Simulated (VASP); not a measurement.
Wanted: the native input for a VASP 6.6.1 run.

| Item | Value |
| --- | --- |
| Task | single point |
| Functional | PBE |
| Dispersion | D3(BJ) |
| Potentials or basis | VASP PAW PBE potentials, release 64 (P) |
| Cutoff | 520 eV |
| k mesh | 5 × 6 × 1 |
| Occupations | gaussian, width 0.1 eV |
| Spin | no spin polarisation |
| Dipole correction | yes |
| Further INCAR settings | LREAL = Auto; ALGO = Normal; EDIFF = 1e-06; NBANDS = 54 |

The structure of P lies in POSCAR:

```
P
1.0
    6.6450485799      0.0000000000      0.0000000000
   -1.6612621450      5.0957604002      0.0000000000
    0.0000000000      0.0000000000     24.7345062067
P
16
Direct
    0.4468098291      0.7872393163      0.3436494721
    0.9468098291      0.7872393163      0.3436494721
    0.1968098291      0.7872393163      0.4036552367
    0.6968098291      0.7872393163      0.4036552367
    0.3031901709      0.2127606837      0.4278812358
    0.8031901709      0.2127606837      0.4278812358
    0.0531901709      0.2127606837      0.4878870005
    0.5531901709      0.2127606837      0.4878870005
    0.4435563493      0.7738938459      0.4980880223
    0.9435563493      0.7738938459      0.4980880223
    0.1782050474      0.7123382433      0.5570477140
    0.6782050474      0.7123382433      0.5570477140
    0.2819290781      0.1260341761      0.5886024246
    0.7819290781      0.1260341761      0.5886024246
    0.0448537519      0.1777345119      0.6433852351
    0.5448537519      0.1777345119      0.6433852351
```

One way to write it, as run:

INCAR

```
PREC = Accurate ; ENCUT = 520
EDIFF = 1E-6 ; ISMEAR = 0
SIGMA = 0.1 ; LREAL = Auto
LASPH = T ; NELM = 80
ALGO = Normal ; ISIF = 2
LWAVE = F ; LCHARG = T
LDIPOL = T ; IDIPOL = 3
DIPOL = 0.5 0.5 0.494 ; GGA = PE
IVDW = 12 ; LELF = T
LVHAR = T ; LVACPOTAV = T
NBANDS = 54
```

KPOINTS

```
Automatic mesh
0
Gamma
  5 6 1
```

Potentials or basis: VASP PAW PBE potentials, release 64 (P).

Launch:

```sh
$ cat potpaw_PBE.64/P/POTCAR > POTCAR
$ mpirun -np 1 vasp_std > vasp.out
```

It gave:

```yaml
Largest_force: 1.269 eV/Å
Band_gap_on_the_k_mesh: zero (bands 40 and 41 overlap by 0.26 eV)
Dispersion_energy_per_atom: -0.302 eV
```

Run time: 31 min on 1 thread of Intel(R) Xeon(R) Platinum 8488C (Sapphire Rapids), with other jobs on the host, peak memory 0.95 GiB.
